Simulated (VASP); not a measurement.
# CoSi (P1) in VASP: relaxation of the atoms with PBEsol+U

Aim: the relaxation of the atoms of CoSi with PBEsol+U.

Program: VASP 6.6.1. These are calculated values, not measurements. Logs are shortened: lines on timing, memory, paths and dates and some standing lists are left out, and cuts for length are marked.

**1. The cell of the first run**

The typed cell holds 8 atoms: a = 4.438 Å, b = 4.438 Å, c = 4.438 Å, α = 90.00°, β = 90.00°, γ = 90.00°.

**2. Relaxation of the atoms, PBEsol+U, collinear spin, antiferromagnetic start (atoms moved at random)**

The input, INCAR:

```
SYSTEM = CoSi
GGA      = PS             ! functional
ISPIN    = 2              ! spin polarisation
MAGMOM   = 2 -2 2 -2 0 0 0 0 ! initial moments
LORBIT   = 11             ! projections on sites
LDAU     = .TRUE.         ! DFT+U
LDAUTYPE = 2            
LDAUL    = 2 -1           ! shell
LDAUU    = 4 0            ! U, eV
LDAUJ    = 0 0          
ISMEAR   = 0              ! smearing method
SIGMA    = 0.03           ! smearing width, eV
LWAVE    = .FALSE.        ! write WAVECAR
LCHARG   = .FALSE.        ! write CHGCAR
ISIF     = 2              ! what is computed and relaxed
NSW      = 120            ! ionic steps
PREC     = Accurate       ! precision mode
LASPH    = .TRUE.         ! aspherical terms in the spheres
LREAL    = .FALSE.        ! projectors in reciprocal space
ALGO     = Normal         ! electronic algorithm
EDIFF    = 1E-7           ! SCF threshold, eV
NELM     = 200            ! most SCF steps
GGA_COMPAT= .FALSE.      
IBRION   = 2              ! ionic algorithm
EDIFFG   = -0.002         ! ionic threshold
NELMIN   = 4            
ENCUT    = 540            ! plane-wave cutoff, eV
EFERMI   = MIDGAP       
LMAXMIX  = 4              ! l up to which the mixer works
KPAR     = 2
```

The input, KPOINTS:

```
Automatic mesh
0
Gamma
  5 5 5
  0 0 0
```

The input, POSCAR:

```
CoSi
1.0
    4.4380000000      0.0000000000      0.0000000000
    0.0000000000      4.4380000000      0.0000000000
    0.0000000000      0.0000000000      4.4380000000
Co Si
4 4
Direct
    0.8556880000      0.6343650000      0.3570250000
    0.6573600000      0.3604270000      0.8587620000
    0.3423650000      0.8909480000      0.6327320000
    0.1462770000      0.1504610000      0.1313290000
    0.1709160000      0.3447530000      0.6639600000
    0.3149720000      0.6435540000      0.1402480000
    0.6828020000      0.1622770000      0.3068500000
    0.8440610000      0.8275040000      0.8299800000
```

Potentials or basis: VASP PAW PBE potentials, release 64 (Co, Si).

Command:

```bash
$ cat potpaw_PBE.64/Co/POTCAR potpaw_PBE.64/Si/POTCAR > POTCAR
$ mpirun -np 2 vasp_std > vasp.out
```

OUTCAR:

```text
SYSTEM = CoSi
   GGA = PS
   ISPIN = 2
   LORBIT = 11
   ISMEAR = 0
   ISIF = 2
   NSW = 120
   PREC = Accurate
   LASPH = .TRUE.
   LREAL = .FALSE.
   EDIFF = 1E-7
   NELM = 200
   IBRION = 2
   EDIFFG = -0.002
   NELMIN = 4
   ENCUT = 540
   EFERMI = MIDGAP

 ion  position               nearest neighbor table
   1  0.856  0.634  0.357-   7 2.24   6 2.25   8 2.27   5 2.34   7 2.48   8 2.49   6 2.59   2 2.67
                             2 2.69   4 2.70   3 2.73   4 2.81   3 2.83
   2  0.657  0.360  0.859-   7 2.18   8 2.24   5 2.33   6 2.33   5 2.44   8 2.51   7 2.60   4 2.65
                             1 2.67   1 2.69   3 2.70   4 2.73   3 2.92
   3  0.342  0.891  0.633-   5 2.16   8 2.40   8 2.41   7 2.41   6 2.45   6 2.51   5 2.54   4 2.64
                             4 2.65   2 2.70   1 2.73   1 2.83   2 2.92
   4  0.146  0.150  0.131-   7 2.20   5 2.25   6 2.31   6 2.37   8 2.38   7 2.51   5 2.52   3 2.64
                             3 2.65   2 2.65   1 2.70   2 2.73   1 2.81
   5  0.171  0.345  0.664-   3 2.16   4 2.25   2 2.33   1 2.34   2 2.44   4 2.52   3 2.54   6 2.58
                             8 2.69   6 2.75   7 2.80   8 2.81   7 2.89
   6  0.315  0.644  0.140-   1 2.25   4 2.31   2 2.33   4 2.37   3 2.45   3 2.51   5 2.58   1 2.59
                             8 2.63   5 2.75   7 2.79   8 2.84   7 2.92
   7  0.683  0.162  0.307-   2 2.18   4 2.20   1 2.24   3 2.41   1 2.48   4 2.51   2 2.60   8 2.68
                             6 2.79   5 2.80   8 2.85   5 2.89   6 2.92
   8  0.844  0.828  0.830-   2 2.24   1 2.27   4 2.38   3 2.40   3 2.41   1 2.49   2 2.51   6 2.63
                             7 2.68   5 2.69   5 2.81   6 2.84   7 2.85

  LATTYP: Found a simple cubic cell.
 ALAT       =     4.4380000000

  Lattice vectors:

 A1 = (   4.4380000000,   0.0000000000,   0.0000000000)
 A2 = (   0.0000000000,   4.4380000000,   0.0000000000)
 A3 = (   0.0000000000,   0.0000000000,   4.4380000000)

Analysis of symmetry for initial positions (statically):
=====================================================================
 Subroutine PRICEL returns:
 Original cell was already a primitive cell.

 Routine SETGRP: Setting up the symmetry group for a
 simple cubic supercell.

 Subroutine GETGRP returns: Found  1 space group operations
 (whereof  1 operations were pure point group operations)
 out of a pool of 48 trial point group operations.

The static configuration has the point symmetry C_1 .

Analysis of symmetry for dynamics (positions and initial velocities):
=====================================================================
 Subroutine PRICEL returns:
 Original cell was already a primitive cell.

 Routine SETGRP: Setting up the symmetry group for a
 simple cubic supercell.

 Subroutine GETGRP returns: Found  1 space group operations
 (whereof  1 operations were pure point group operations)
 out of a pool of 48 trial point group operations.

The dynamic configuration has the point symmetry C_1 .

Analysis of structural, dynamic, and magnetic symmetry:
=====================================================================
 Subroutine PRICEL returns:
 Original cell was already a primitive cell.

 Routine SETGRP: Setting up the symmetry group for a
 simple cubic supercell.

 Subroutine GETGRP returns: Found  1 space group operations
 (whereof  1 operations were pure point group operations)
 out of a pool of 48 trial point group operations.

The overall configuration has the point symmetry C_1 .

 Subroutine INISYM returns: Found  1 space group operations
 (whereof  1 operations are pure point group operations),
 and found     1 'primitive' translations

----------------------------------------------------------------------------------------

                                     Primitive cell

  volume of cell :      87.4102

  direct lattice vectors                    reciprocal lattice vectors
     4.438000000  0.000000000  0.000000000     0.225326724  0.000000000  0.000000000
     0.000000000  4.438000000  0.000000000     0.000000000  0.225326724  0.000000000
     0.000000000  0.000000000  4.438000000     0.000000000  0.000000000  0.225326724

  length of vectors
     4.438000000  4.438000000  4.438000000     0.225326724  0.225326724  0.225326724

  position of ions in fractional coordinates (direct lattice)
     0.855688000  0.634365000  0.357025000
     0.657360000  0.360427000  0.858762000
[... 83 lines left out ...]
   ISPIN  =      2    spin polarized calculation?
   LNONCOLLINEAR =      F non collinear calculations
   LSORBIT =      F    spin-orbit coupling
   LASPH  =      T    aspherical Exc in radial PAW
   ENCUT  =  540.0 eV  39.69 Ry    6.30 a.u.   8.41  8.41  8.41*2*pi/ulx,y,z
   NELM   =    200;   NELMIN=  4; NELMDL= -5     # of ELM steps
   EDIFF  = 0.1E-06   stopping-criterion for ELM
   LREAL  =      F    real-space projection
   EDIFFG = -.2E-02   stopping-criterion for IOM
   NSW    =    120    number of steps for IOM
   IBRION =      2    ionic relax: 0-MD 1-quasi-New 2-CG
   NFREE  =      1    steps in history (QN), initial steepest desc. (CG)
   ISIF   =      2    stress and relaxation
   ISYM   =      2    0-nonsym 1-usesym 2-fastsym
   POTIM  = 0.5000    time-step for ionic-motion
   TEBEG  =    0.0;   TEEND  =   0.0 temperature during run

   SCALEE = 1.0000    scale energy and forces
   PSTRESS=    0.0 pullay stress
   NELECT =      52.0000    total number of electrons
   NUPDOWN=      -1.0000    fix difference up-down
   EMIN   =  10.00;   EMAX   =-10.00  energy-range for DOS
   EFERMI =   0.00;   METHOD = MIDGAP
   ISMEAR =     0;   SIGMA  =   0.03  broadening in eV -4-tet -1-fermi 0-gaus
   EFERMI_NEDOS =   21; number of points for ismear=-14 and -15
   IALGO  =     38    algorithm
   IMIX   =      4    mixing-type and parameters
     AMIX     =   0.40;   BMIX     =  1.00
     AMIX_MAG =   1.60;   BMIX_MAG =  1.00
  volume/ion in A,a.u.               =      10.93        73.73
  Fermi-wavevector in a.u.,A,eV,Ry     =   1.376856  2.601881 25.793021  1.895734
  Thomas-Fermi vector in A             =   2.502063
   LORBIT       =     11    0 simple, 1 ext, 2 COOP (PROOUT), +10 PAW based schemes
 LDA+U is selected, type is set to LDAUTYPE =  2
   angular momentum for each species LDAUL =     2   -1
   U (eV)           for each species LDAUU =   4.0  0.0
   J (eV)           for each species LDAUJ =   0.0  0.0
   GGA     = PS    functional components
   LHFCALC =     F    Hartree Fock is set to
   AEXX    =    0.0000 exact exchange contribution
   IVDW    =     0    specifies the selected vdW correction
   LEPSILON=     F    determine dielectric tensor
   LRPA    =     F    only Hartree local field effects (RPA)

   CSHIFT  =0.1000    complex shift for real part using Kramers Kronig

   OMEGAMAX=  -1.0    maximum frequency
 conjugate gradient relaxation of ions
 spin polarized calculation
 Gauss-broadening in eV      SIGMA  =   0.03
  energy-cutoff  :      540.00
  volume of cell :       87.41
 maximum number of plane-waves:      2517
 NGX is ok and might be reduce to    36

--------------------------------------- Ionic step        1  -------------------------------------------

 number of electron      52.0000003 magnetization       0.0145450

 number of electron      52.0000004 magnetization      -0.0319929

 Free energy of the ion-electron system (eV)
  ---------------------------------------------------
  ext. energy  EPLUGINS =         0.00000000
  ---------------------------------------------------
  free energy    TOTEN  =       -45.08937157 eV

  energy without entropy =      -45.08908092  energy(sigma->0) =      -45.08922624

------------------------ aborting loop because EDIFF is reached ----------------------------------------

  FORCE on cell =-STRESS in cart. coord.  units (eV):
  Direction    XX          YY          ZZ          XY          YZ          ZX
  --------------------------------------------------------------------------------------
  -------------------------------------------------------------------------------------
  Total       -5.1348765     -4.5094153     -4.5403101     -0.2769545     -0.2468042     -0.4357562
  in kB      -94.1193012    -82.6549614    -83.2212445     -5.0764155     -4.5237767     -7.9871578
  external PRESSURE =     -86.6651690 kB  Pullay stress =       0.0000000 kB
[... 111 lines left out ...]
  FREE ENERGIE OF THE ION-ELECTRON SYSTEM (eV)
  ---------------------------------------------------
  free  energy   TOTEN  =       -45.5751040887 eV

  energy  without entropy=      -45.5751040867  energy(sigma->0) =      -45.57510409

[... ionic steps 4 to 10 ...]

--------------------------------------- Ionic step       11  -------------------------------------------

 number of electron      52.0000000 magnetization      -0.0000000

------------------------ aborting loop because EDIFF is reached ----------------------------------------
[... 79 lines left out ...]
--------------------------------------- Ionic step       13  -------------------------------------------

 number of electron      52.0000000 magnetization      -0.0000000

 Free energy of the ion-electron system (eV)
  ---------------------------------------------------
  ext. energy  EPLUGINS =         0.00000000
  ---------------------------------------------------
  free energy    TOTEN  =       -45.62038738 eV

  energy without entropy =      -45.62038735  energy(sigma->0) =      -45.62038736

 E-fermi :  11.9407     XC(G=0): -12.9249

 val. band max:       11.8473567319   @ k =   0.0000   0.2000   0.2000
 cond. band min:      12.0373022240   @ k =  -0.2000  -0.4000   0.4000
 fundamental gap:      0.1899454921
 Fermi energy:        11.9407281612

 spin component 1

 k-point     1 :       0.0000    0.0000    0.0000
  band No.  band energies     occupation
      1      -1.7511      1.00000
      2       3.5011      1.00000
      3       3.5523      1.00000
      4       3.5847      1.00000
      5       6.2668      1.00000
      6       6.2942      1.00000
[... 805 lines left out ...]
     30      13.8305      0.00000
     31      14.3757      0.00000

 [... further k-points ...]

 spin component 2

 k-point     1 :       0.0000    0.0000    0.0000
  band No.  band energies     occupation
      1      -1.7511      1.00000
      2       3.5011      1.00000
      3       3.5523      1.00000
      4       3.5846      1.00000
      5       6.2669      1.00000
      6       6.2943      1.00000
[... 842 lines left out ...]
  FREE ENERGIE OF THE ION-ELECTRON SYSTEM (eV)
  ---------------------------------------------------
  free  energy   TOTEN  =       -45.6203873791 eV

  energy  without entropy=      -45.6203873451  energy(sigma->0) =      -45.62038736

 reached required accuracy - stopping structural energy minimisation

 total charge

# of ion       s       p       d       tot
------------------------------------------
    1        0.426   0.603   7.708   8.737
    2        0.426   0.603   7.708   8.737
    3        0.426   0.603   7.708   8.737
    4        0.426   0.603   7.708   8.737
    5        0.727   0.866   0.000   1.594
    6        0.727   0.866   0.000   1.594
    7        0.727   0.866   0.000   1.594
    8        0.727   0.866   0.000   1.594
--------------------------------------------------
tot          4.615   5.876  30.832  41.323

 magnetization (x)

# of ion       s       p       d       tot
------------------------------------------
    1        0.003  -0.001   0.706   0.707
    2       -0.003   0.001  -0.706  -0.707
    3        0.003  -0.001   0.705   0.707
    4       -0.003   0.001  -0.706  -0.707
    5        0.001   0.011   0.000   0.012
    6       -0.001  -0.011   0.000  -0.012
    7        0.001   0.011   0.000   0.012
    8       -0.001  -0.011   0.000  -0.012
--------------------------------------------------
tot          0.000   0.000  -0.000  -0.000
```

Run time: 21 min. Hardware: 2 MPI ranks of AMD EPYC 9R45 (Zen 5), shared host; peak memory 0.39 GiB.

Results:

| Item | Value |
| --- | --- |
| Free energy | -45.6204 eV |
| Energy gained by relaxing | 66.4 meV/atom |
| Ionic steps | 13 |
| Pressure after relaxing | -11.6 GPa |
| Band gap on the k mesh | 0.19 eV (least direct gap 0.26 eV) |
| Net moment | 0.00 μB per cell |
| Site moments | Co +0.71, -0.71 (each value once); Si +0.01, -0.01 (each value once) μB |
| Valence electrons inside the program's atomic spheres | Co 8.74; Si 1.59 |

Stress tensor (GPa, compression positive):
```
-10.95   0.00   0.00
  0.00 -11.95   0.00
  0.00   0.00 -11.87
```

Step by step:
```tsv
step	energy change (eV)	largest force (eV/Å)	pressure (GPa)
1	0.0000	2.2984	-8.67
2	-0.4511	0.7146	-10.92
3	-0.4857	0.5521	-11.22
4	-0.5222	0.2102	-11.48
5	-0.5254	0.1550	-11.53
6	-0.5293	0.0804	-11.56
7	-0.5305	0.0482	-11.59
8	-0.5309	0.0229	-11.59
9	-0.5310	0.0154	-11.59
10	-0.5310	0.0049	-11.59
11	-0.5310	0.0046	-11.59
12	-0.5310	0.0046	-11.59
13	-0.5310	0.0013	-11.59
```

Final structure:
```
Co Si
1.0
     4.43800    0.00000    0.00000
     0.00000    4.43800    0.00000
     0.00000    0.00000    4.43800
Co Si
4 4
Direct
  0.85882 0.64019 0.34769
  0.64479 0.36338 0.84768
  0.35882 0.86339 0.63252
  0.14480 0.14017 0.13254
  0.16078 0.34534 0.64728
  0.34283 0.65823 0.14728
  0.66079 0.15824 0.33295
  0.84281 0.84534 0.83295
```

Levels at points of the mesh, in eV from the valence-band top:
Spin up:
| k point | band 24 | band 25 | band 26 | band 27 | band 28 | band 29 |
| --- | --- | --- | --- | --- | --- | --- |
| (0.00, 0.00, 0.00) | -1.12 | -0.64 | -0.45 | 0.31 | 2.12 | 2.18 |
Spin down:
```
           k point  band 24  band 25  band 26  band 27  band 28  band 29
(0.00, 0.00, 0.00)    -1.12    -0.64    -0.45     0.31     2.12     2.18
```

Caveat: the cell differs from its parent crystal (atoms moved at random); the antiferromagnetic order is the one typed at the start, and another may lie lower; the PAW data sets were made with another functional, which shifts forces and pressure a little; the U is typed as a test and isn't derived for this compound.
